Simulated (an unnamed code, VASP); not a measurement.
**Two plane-wave programs on PbO**

```
Pb O
1.0
     5.92526    0.00000    0.00000
     0.00000    3.18978    3.17615
     0.00000   -3.18978    3.17615
Pb O
2 2
Direct
  0.50000 0.25000 0.25000
  0.50000 0.74675 0.74675
  0.15570 0.83333 0.83333
  0.84430 0.83333 0.83333
```

Alike in both runs: task relaxation of cell and atoms; functional PBE; k mesh 4 × 4 × 4; occupations gaussian, width 0.1 eV; no spin polarisation.

|  | VASP | unnamed code |
| --- | --- | --- |
| version | VASP 6.6.1 | unnamed code |
| potentials or method | VASP PAW PBE potentials, release 64 (Pb_d, O), cutoff 600 eV | scalar-relativistic, plane waves, PAW |
| valence electrons in the cell | 40 | 40 |

```csv
,VASP,unnamed code,unnamed code less VASP
"gap on the k mesh at the Fermi level, each at its own relaxed structure (eV)",0.33,0.50,+0.168
relaxed volume (Å³/atom),45.65,50.56,+4.913
relaxed length of the cell vector where the two differ most in proportion (Å),5.219,5.428,+0.2089
```

One of these differences is far larger than is usual between the two programs; its cause wasn't traced.

Neither program's run includes spin-orbit coupling. Noted on VASP's run: the volume moved by over 15 %.

Cost of the runs:

|  | VASP | unnamed code |
| --- | --- | --- |
| wall time | not given | 167 s |
| run on | 1 core | 1 thread |
| processor | Intel Xeon Platinum 8488C (Sapphire Rapids) | Intel Xeon at 2.7 GHz |
| launch command | `mpirun -np 1 vasp_std > vasp.out` | `dft run input.yaml --threads 1 --pin off --max-ram 2560MiB --backend cpu --events-out ev --progress --plain --runs-dir out` |

Each run was timed once on a host shared with other jobs, which can slow it. The unnamed code's time covers its whole relaxation, of 23 steps. The unnamed code was a development build. These times show the scale of the cost.
